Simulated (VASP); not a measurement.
# MgI2 in VASP: single point with revPBE+D3(BJ)

Aim: the single point of MgI2 with revPBE+D3(BJ).

Program: VASP 6.6.1. These are calculated values, not measurements. Logs are shortened: lines on timing, memory, paths and dates and some standing lists are left out, and cuts for length are marked.

### Step 1. The cell of the first run

The cell holds a sheet with vacuum, 3 atoms: a = 4.117 Å, b = 4.117 Å, c = 30.600 Å, α = 90.00°, β = 90.00°, γ = 120.00°.

### Step 2. Single point, revPBE+D3(BJ)

The input, INCAR:

```
PREC = Accurate
ENCUT = 520
EDIFF = 1E-6
ISMEAR = 0
SIGMA = 0.03
LREAL = False
LASPH = True
NELM = 120
ALGO = Normal
ISIF = 2
LWAVE = False
LCHARG = False
LDIPOL = True
IDIPOL = 3
DIPOL = 0.5 0.5 0.284
GGA = RE
IVDW = 12
NBANDS = 15
GGA_COMPAT = False
NELMDL = -8
```

The input, KPOINTS:

```
regular mesh
0
Gamma
  12 12 1
```

The input, POSCAR:

```
MgI2
1.0
    4.1170234921      0.0000000000      0.0000000000
   -2.0585117460      3.5654469321      0.0000000000
    0.0000000000      0.0000000000     30.5999999982
I Mg
2 1
Direct
    0.3333333333      0.6666666667      0.2290338267
    0.6666666667      0.3333333333      0.3395936243
    0.0000000000      0.0000000000      0.2843137255
```

Potentials or basis: VASP PAW PBE potentials, release 64 (I, Mg).

Run with:

```sh
$ cat potpaw_PBE.64/I/POTCAR potpaw_PBE.64/Mg/POTCAR > POTCAR
$ mpirun -np 1 vasp_std > vasp.out
```

OUTCAR:

```text
PREC = Accurate
   ENCUT = 520
   EDIFF = 1E-6
   ISMEAR = 0
   LREAL = False
   LASPH = True
   NELM = 120
   ISIF = 2
   GGA = RE
   IVDW = 12
   NELMDL = -8
 IVDW          = 12

 ion  position               nearest neighbor table
   1  0.333  0.667  0.229-   3 2.92   3 2.92   3 2.92
   2  0.667  0.333  0.340-   3 2.92   3 2.92   3 2.92
   3  0.000  0.000  0.284-   1 2.92   2 2.92   1 2.92   2 2.92   2 2.92   1 2.92

  LATTYP: Found a hexagonal cell.
 ALAT       =     4.1170234921
 C/A-ratio  =     7.4325541394

  Lattice vectors:

 A1 = (   4.1170234921,   0.0000000000,   0.0000000000)
 A2 = (  -2.0585117460,   3.5654469321,   0.0000000000)
 A3 = (   0.0000000000,   0.0000000000,  30.5999999982)

Analysis of symmetry for initial positions (statically):
=====================================================================
 Subroutine PRICEL returns:
 Original cell was already a primitive cell.

 Routine SETGRP: Setting up the symmetry group for a
 hexagonal supercell.

 Subroutine GETGRP returns: Found 12 space group operations
 (whereof  6 operations were pure point group operations)
 out of a pool of 24 trial point group operations.

The static configuration has the point symmetry C_3v.
 The point group associated with its full space group is D_3d.

Analysis of symmetry for dynamics (positions and initial velocities):
=====================================================================
 Subroutine PRICEL returns:
 Original cell was already a primitive cell.

 Routine SETGRP: Setting up the symmetry group for a
 hexagonal supercell.

 Subroutine GETGRP returns: Found 12 space group operations
 (whereof  6 operations were pure point group operations)
 out of a pool of 24 trial point group operations.

The dynamic configuration has the point symmetry C_3v.
 The point group associated with its full space group is D_3d.

 Subroutine INISYM returns: Found 12 space group operations
 (whereof  6 operations are pure point group operations),
 and found     1 'primitive' translations

----------------------------------------------------------------------------------------

                                     Primitive cell

  volume of cell :     449.1783

  direct lattice vectors                    reciprocal lattice vectors
     4.117023492  0.000000000  0.000000000     0.242893926  0.140234874  0.000000000
    -2.058511746  3.565446932  0.000000000     0.000000000  0.280469747  0.000000000
     0.000000000  0.000000000 30.599999998     0.000000000  0.000000000  0.032679739

  length of vectors
     4.117023492  4.117023492 30.599999998     0.280469747  0.280469747  0.032679739

  position of ions in fractional coordinates (direct lattice)
     0.333333333  0.666666667  0.229033827
     0.666666667  0.333333333  0.339593624
     0.000000000  0.000000000  0.284313725

  ion indices of the primitive-cell ions
   primitive index   ion index
                 1           1
                 2           2
                 3           3

----------------------------------------------------------------------------------------

 KPOINTS: regular mesh

Automatic generation of k-mesh.
 Grid dimensions read from file:
 generate k-points for:   12   12    1

 Generating k-lattice:

  Cartesian coordinates                     Fractional coordinates (reciprocal lattice)
     0.020241161  0.011686239  0.000000000     0.083333333  0.000000000  0.000000000
     0.000000000  0.023372479  0.000000000     0.000000000  0.083333333  0.000000000
     0.000000000  0.000000000  0.032679739     0.000000000  0.000000000  1.000000000

  Length of vectors
     0.023372479  0.023372479  0.032679739

  Shift w.r.t. Gamma in fractional coordinates (k-lattice)
     0.000000000  0.000000000  0.000000000

 Subroutine IBZKPT returns following result:
 ===========================================

 Found     19 irreducible k-points:

 Following reciprocal coordinates:
            Coordinates               Weight
  0.000000  0.000000  0.000000      1.000000
  0.083333 -0.000000  0.000000      6.000000
  0.166667  0.000000  0.000000      6.000000
  0.250000  0.000000  0.000000      6.000000
  0.333333  0.000000  0.000000      6.000000
  0.416667  0.000000  0.000000      6.000000
[... 11 lines left out ...]
  0.333333  0.250000  0.000000     12.000000
  0.333333  0.333333  0.000000      2.000000
   k-points           NKPTS =     19   k-points in BZ     NKDIM =     19   number of bands    NBANDS=     15
   number of dos      NEDOS =    301   number of ions     NIONS =      3
   total plane-waves  NPLWV = 245760
   dimension x,y,z NGX =    32 NGY =   32 NGZ =  240
   dimension x,y,z NGXF=    64 NGYF=   64 NGZF=  480
   ions per type =               2   1
   NGX,Y,Z   is equivalent  to a cutoff of  12.92, 12.92, 13.04 a.u.
   NGXF,Y,Z  is equivalent  to a cutoff of  25.84, 25.84, 26.08 a.u.
 SYSTEM =  unknown system
   PREC   = accura    normal or accurate (medium, high low for compatibility)
   ISTART =      0    job   : 0-new  1-cont  2-samecut
   ICHARG =      2    charge: 1-file 2-atom 10-const
   ISPIN  =      1    spin polarized calculation?
   LNONCOLLINEAR =      F non collinear calculations
   LSORBIT =      F    spin-orbit coupling
   LASPH  =      T    aspherical Exc in radial PAW
   ENCUT  =  520.0 eV  38.22 Ry    6.18 a.u.   7.65  7.65 56.90*2*pi/ulx,y,z
   NELM   =    120;   NELMIN=  2; NELMDL= -8     # of ELM steps
   EDIFF  = 0.1E-05   stopping-criterion for ELM
   LREAL  =      F    real-space projection
   EDIFFG = 0.1E-04   stopping-criterion for IOM
   NSW    =      0    number of steps for IOM
   IBRION =     -1    ionic relax: 0-MD 1-quasi-New 2-CG
   NFREE  =      0    steps in history (QN), initial steepest desc. (CG)
   ISIF   =      2    stress and relaxation
   ISYM   =      2    0-nonsym 1-usesym 2-fastsym
   POTIM  = 0.5000    time-step for ionic-motion
   TEBEG  =    0.0;   TEEND  =   0.0 temperature during run
   PSTRESS=    0.0 pullay stress
   NELECT =      16.0000    total number of electrons
   NUPDOWN=      -1.0000    fix difference up-down
   EMIN   =  10.00;   EMAX   =-10.00  energy-range for DOS
   EFERMI =   0.00;   METHOD = LEGACY
   ISMEAR =     0;   SIGMA  =   0.03  broadening in eV -4-tet -1-fermi 0-gaus
   EFERMI_NEDOS =   21; number of points for ismear=-14 and -15
   IALGO  =     38    algorithm
   IMIX   =      4    mixing-type and parameters
     AMIX     =   0.40;   BMIX     =  1.00
     AMIX_MAG =   1.60;   BMIX_MAG =  1.00
  volume/ion in A,a.u.               =     149.73      1010.40
  Fermi-wavevector in a.u.,A,eV,Ry     =   0.538652  1.017905  3.947681  0.290146
  Thomas-Fermi vector in A             =   1.564978
   LORBIT       =      0    0 simple, 1 ext, 2 COOP (PROOUT), +10 PAW based schemes
   GGA     = RE    functional components
   LHFCALC =     F    Hartree Fock is set to
   AEXX    =    0.0000 exact exchange contribution
   IVDW    =    12    specifies the selected vdW correction
   LEPSILON=     F    determine dielectric tensor
   LRPA    =     F    only Hartree local field effects (RPA)
 non-spin polarized calculation
 Gauss-broadening in eV      SIGMA  =   0.03
  energy-cutoff  :      520.00
  volume of cell :      449.18
 maximum number of plane-waves:     12191
 NGX is ok and might be reduce to    32

 dipolmoment           0.000000      0.000000     -0.000002 electrons x Angstroem

 number of electron      16.0000002 magnetization

 dipolmoment           0.000000      0.000000      0.000002 electrons x Angstroem

 Free energy of the ion-electron system (eV)
  ---------------------------------------------------
  ext. energy  EPLUGINS =         0.00000000
  ---------------------------------------------------
  free energy    TOTEN  =        -7.11075048 eV

  energy without entropy =       -7.11075048  energy(sigma->0) =       -7.11075048

 E-fermi :  -4.1195     XC(G=0):  -2.1698

 val. band max:       -4.2821303413   @ k =   0.0000   0.0000   0.0000
 cond. band min:      -0.5704588877   @ k =   0.5000   0.0000   0.0000
 fundamental gap:      3.7116714536
 Fermi energy:        -4.1195237035

 k-point     1 :       0.0000    0.0000    0.0000
  band No.  band energies     occupation
      1     -16.2135      2.00000
      2     -15.6996      2.00000
      3      -7.3790      2.00000
      4      -5.0677      2.00000
      5      -4.5492      2.00000
      6      -4.5492      2.00000
      7      -4.2821      2.00000
      8      -4.2821      2.00000
      9      -0.0937      0.00000
     10       0.7611      0.00000
     11       1.5364      0.00000
     12       1.6239      0.00000
     13       2.0221      0.00000
     14       2.3084      0.00000
     15       2.5474      0.00000

 k-point     2 :       0.0833   -0.0000    0.0000
  band No.  band energies     occupation
      1     -16.1771      2.00000
      2     -15.6758      2.00000
      3      -7.3438      2.00000
      4      -5.1155      2.00000
      5      -4.7901      2.00000
      6      -4.6393      2.00000
      7      -4.5295      2.00000
      8      -4.3010      2.00000
      9       0.1512      0.00000
     10       1.0585      0.00000
     11       1.5883      0.00000
     12       1.6352      0.00000
     13       2.0731      0.00000
     14       2.3719      0.00000
     15       2.4315      0.00000

 k-point     3 :       0.1667    0.0000    0.0000
  band No.  band energies     occupation
      1     -16.0732      2.00000
      2     -15.6106      2.00000
      3      -7.2583      2.00000
      4      -5.6179      2.00000
      5      -5.0963      2.00000
      6      -4.9223      2.00000
      7      -4.8438      2.00000
      8      -4.3803      2.00000
      9       0.5355      0.00000
     10       1.2394      0.00000
     11       1.6978      0.00000
     12       1.9145      0.00000
     13       2.2866      0.00000
     14       2.4887      0.00000
     15       2.6704      0.00000

 k-point     4 :       0.2500    0.0000    0.0000
  band No.  band energies     occupation
      1     -15.9191      2.00000
      2     -15.5217      2.00000
      3      -7.2113      2.00000
      4      -6.3185      2.00000
      5      -5.6230      2.00000
      6      -5.0749      2.00000
      7      -4.9298      2.00000
      8      -4.5087      2.00000
      9       0.3394      0.00000
     10       1.2585      0.00000
     11       1.7566      0.00000
     12       2.3438      0.00000
     13       2.5496      0.00000
     14       2.7330      0.00000
     15       3.0201      0.00000
[... 217 lines left out ...]
 k-point    17 :       0.2500    0.2500    0.0000
  band No.  band energies     occupation
      1     -15.5441      2.00000
      2     -15.3652      2.00000
      3      -7.4650      2.00000
      4      -6.8782      2.00000
      5      -6.3643      2.00000
      6      -5.7627      2.00000
      7      -5.3785      2.00000
      8      -4.9038      2.00000
      9       0.2868      0.00000
     10       1.7181      0.00000
     11       2.4368      0.00000
     12       3.1477      0.00000
     13       3.3270      0.00000
     14       3.5126      0.00000
     15       3.5804      0.00000

 k-point    18 :       0.3333    0.2500    0.0000
  band No.  band energies     occupation
      1     -15.4457      2.00000
      2     -15.3588      2.00000
      3      -7.5176      2.00000
      4      -6.8985      2.00000
      5      -6.5463      2.00000
      6      -6.0577      2.00000
      7      -5.2609      2.00000
      8      -5.0147      2.00000
      9       0.1684      0.00000
     10       1.9371      0.00000
     11       2.2604      0.00000
     12       3.1055      0.00000
     13       3.4596      0.00000
     14       4.0867      0.00000
     15       4.1549      0.00000

 k-point    19 :       0.3333    0.3333    0.0000
  band No.  band energies     occupation
      1     -15.3830      2.00000
      2     -15.3830      2.00000
      3      -7.4365      2.00000
      4      -6.7685      2.00000
      5      -6.7685      2.00000
      6      -6.2989      2.00000
      7      -5.1371      2.00000
      8      -5.1371      2.00000
      9       0.1777      0.00000
     10       2.1022      0.00000
     11       2.1022      0.00000
     12       3.7480      0.00000
     13       3.8597      0.00000
     14       4.2024      0.00000
     15       4.2024      0.00000

------------------------ aborting loop because EDIFF is reached ----------------------------------------

 vacuum level on the upper side and lower side of the slab       (xc-potential included)        -0.006        -0.006

 Edisp (eV)   -1.40257

 E8    (eV) :    -1.0239

  FORCE on cell =-STRESS in cart. coord.  units (eV):
  Direction    XX          YY          ZZ          XY          YZ          ZX
  --------------------------------------------------------------------------------------
  -------------------------------------------------------------------------------------
  Total      -0.04422    -0.04422    -0.04925    -0.00000    -0.00000     0.00000
  in kB      -0.15774    -0.15774    -0.17568    -0.00000    -0.00000     0.00000
  external pressure =       -0.16 kB  Pullay stress =        0.00 kB

 VOLUME and BASIS-vectors are now :
 -----------------------------------------------------------------------------
  energy-cutoff  :      520.00
  volume of cell :      449.18
      direct lattice vectors                 reciprocal lattice vectors
     4.117023492  0.000000000  0.000000000     0.242893926  0.140234874  0.000000000
    -2.058511746  3.565446932  0.000000000     0.000000000  0.280469747  0.000000000
     0.000000000  0.000000000 30.599999998     0.000000000  0.000000000  0.032679739

 POSITION                                       TOTAL-FORCE (eV/Angst)
 -----------------------------------------------------------------------------------
     -0.00000      2.37696      7.00844         0.000000     -0.000000      0.013499
      2.05851      1.18848     10.39156        -0.000000      0.000000     -0.013499
      0.00000      0.00000      8.70000         0.000000     -0.000000      0.000000
 -----------------------------------------------------------------------------------
    total drift:                                0.000000     -0.000000      0.000013

  FREE ENERGIE OF THE ION-ELECTRON SYSTEM (eV)
  ---------------------------------------------------
  free  energy   TOTEN  =        -8.5133230594 eV

  energy  without entropy=       -8.5133230594  energy(sigma->0) =       -8.51332306

 vacuum level on the upper side and lower side of the slab         1.948         1.948
```

Run time: 3.9 min. Hardware: 1 thread of Intel Xeon 8481C, shared host; peak memory 0.62 GiB.

What came out:

| Property | Result |
| --- | --- |
| Free energy | -8.5133 eV |
| Largest force | 0.013 eV/Å |
| Band gap on the k mesh | 3.71 eV (least direct gap 4.19 eV) |
| Dispersion energy per atom | -0.468 eV |

Forces in eV/Å, atoms in the order of the input:
```
I    0.000  0.000  0.013
I    0.000  0.000 -0.013
Mg   0.000  0.000  0.000
```

Levels at points of the mesh, in eV from the valence-band top:
```tsv
k point	band 5	band 6	band 7	band 8	band 9	band 10	band 11	band 12
(0.00, 0.00, 0.00)	-0.27	-0.27	0.00	0.00	4.19	5.04	5.82	5.91
(0.50, 0.00, 0.00)	-1.46	-1.17	-0.80	-0.49	3.71	5.50	5.61	6.52
```

Caveat: the PAW data sets were made with another functional, which shifts forces and pressure a little; spin-orbit coupling is left out, which moves the levels of the heavy elements.
